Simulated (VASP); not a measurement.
## Nb2SiO: single point with PBE

The system is Nb2SiO.

```
CELL_PARAMETERS angstrom
3.43233 0.00000 0.00000
0.00000 3.43233 0.00000
0.00000 0.00000 4.88620
ATOMIC_POSITIONS crystal
Nb 0.00000 0.00000 0.00000
Nb 0.50000 0.50000 0.50000
Si 0.50000 0.50000 0.00000
O 0.00000 0.00000 0.50000
```

```yaml
Program: VASP 6.6.1
Task: single point
Functional: PBE
Potentials_or_basis: VASP PAW PBE potentials, release 64 (Nb_sv, Si, O)
Cutoff: 600 eV
k_mesh: 4 × 4 × 3
Occupations: gaussian, width 0.15 eV
Spin: no spin polarisation
```

| Item | Value |
| --- | --- |
| Pressure | -0.1 GPa |
| Band gap on the k mesh | zero (bands 18 and 19 overlap by 1.36 eV) |

Stress tensor (GPa, compression positive):
```
 0.01  0.00  0.00
 0.00  0.01  0.00
 0.00  0.00 -0.39
```

Levels at points of the mesh, in eV from the Fermi level:
| k point | band 14 | band 15 | band 16 | band 17 | band 18 | band 19 | band 20 | band 21 | band 22 | band 23 |
| --- | --- | --- | --- | --- | --- | --- | --- | --- | --- | --- |
| (0.00, 0.00, 0.00) | -3.83 | -1.50 | -1.50 | -1.47 | -1.05 | -0.75 | -0.67 | -0.03 | 0.94 | 1.49 |
| (0.50, 0.00, 0.00) | -5.70 | -3.60 | -3.45 | -0.68 | -0.06 | 0.46 | 0.58 | 0.93 | 1.95 | 2.16 |
| (0.50, 0.50, 0.00) | -3.73 | -3.73 | -1.86 | -1.86 | 0.25 | 0.26 | 0.72 | 1.02 | 1.84 | 2.01 |

Run time: 24 s on 1 thread of Intel Xeon 8481C, on a shared host, peak memory 0.18 GiB.

Caveat: the k points lie up to 0.46 Å⁻¹ apart, too coarse for converged energies and pressures of a metal.
